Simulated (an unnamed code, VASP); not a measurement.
# Two plane-wave programs on In3SbAs2

File INCAR:

```
ALGO = Normal ; EDIFF = 1E-6
EDIFFG = -0.04 ; ENCUT = 600
GGA = PE ; IBRION = 2
ISIF = 3 ; ISMEAR = 0
LASPH = T ; LCHARG = F
LREAL = F ; LWAVE = F
NELM = 60 ; NSW = 90
PREC = Accurate ; SIGMA = 0.1
```

KPOINTS

```
k-points
0
Gamma
  6 6 2
```

File POSCAR:

```
In3SbAs2
1.0
    4.1748599700      0.0000000000      0.0000000000
   -2.0874299800      3.6155347900      0.0000000000
    0.0000000000      0.0000000000     10.2262766700
In Sb As
3 1 2
Direct
    0.0000000000      0.0000000000      0.0000000000
    0.3333333300      0.6666666700      0.6666666700
    0.6666666700      0.3333333300      0.3333333300
    0.3333333300      0.6666666700      0.4166666700
    0.0000000000      0.0000000000      0.7500000000
    0.6666666700      0.3333333300      0.0833333300
```

Input for the unnamed code:

```yaml
crystal:
  lattice:
    - [4.17485997, 0.0, 0.0]
    - [-2.08742998, 3.61553479, 0.0]
    - [0.0, 0.0, 10.22627667]
  atoms:
    - { symbol: In, position: [0.0, 0.0, 0.0] }
    - { symbol: In, position: [0.33333333, 0.66666667, 0.66666667] }
    - { symbol: In, position: [0.66666667, 0.33333333, 0.33333333] }
    - { symbol: Sb, position: [0.33333333, 0.66666667, 0.41666667] }
    - { symbol: As, position: [0.0, 0.0, 0.75] }
    - { symbol: As, position: [0.66666667, 0.33333333, 0.08333333] }
basis:
  ecutwfc: 420
kpoints:
  mp_grid: { grid: [6, 6, 2] }
hamiltonian:
  xc: pbe
scf:
  occupations: { method: gaussian, width: 0.1 }
  lower_state_search: "off"
output:
  forces: true
  stress: true
  eigenvalues: true
relax:
  adjacent_minimum: "off"
  f_tol: 0.04
  max_steps: 70
  cell: { stress_tol: 0.4 }
```

Alike in both runs: task relaxation of cell and atoms; functional PBE; k mesh 6 × 6 × 2; occupations gaussian, width 0.1 eV; no spin polarisation.

|  | VASP | unnamed code |
| --- | --- | --- |
| version | VASP 6.6.1 | unnamed code |
| potentials or method | VASP PAW PBE potentials, release 64 (In_d, Sb, As), cutoff 600 eV | scalar-relativistic, plane waves, PAW |
| valence electrons in the cell | 54 | 84 |

```tsv
	VASP	unnamed code	unnamed code less VASP
gap on the k mesh at the Fermi level, each at its own relaxed structure (eV)	none	none	-
relaxed volume (Å³/atom)	31.90	31.77	-0.129
relaxed cell length with the largest relative difference (Å)	10.986	10.947	-0.0386
```

A gap of «none» marks a metal or a gap that the smearing closes. VASP's potentials hold 54 valence electrons a cell and the unnamed code's 84, so a difference there can come from the potentials and not from the codes.

Spin-orbit coupling is off throughout. Noted on VASP's run: the volume moved by over 15 %.

How long it took:

- unnamed code: 80 s of wall time on 1 thread of an Intel Xeon at 2.7 GHz, started by `dft run input.yaml --threads 1 --pin off --max-ram 2560MiB --backend cpu --events-out ev --progress --plain --runs-dir out`.

Each time is that of a single run on a shared host, so it is rough. The unnamed code's time covers its whole relaxation, of 5 steps. The unnamed code was a development build.
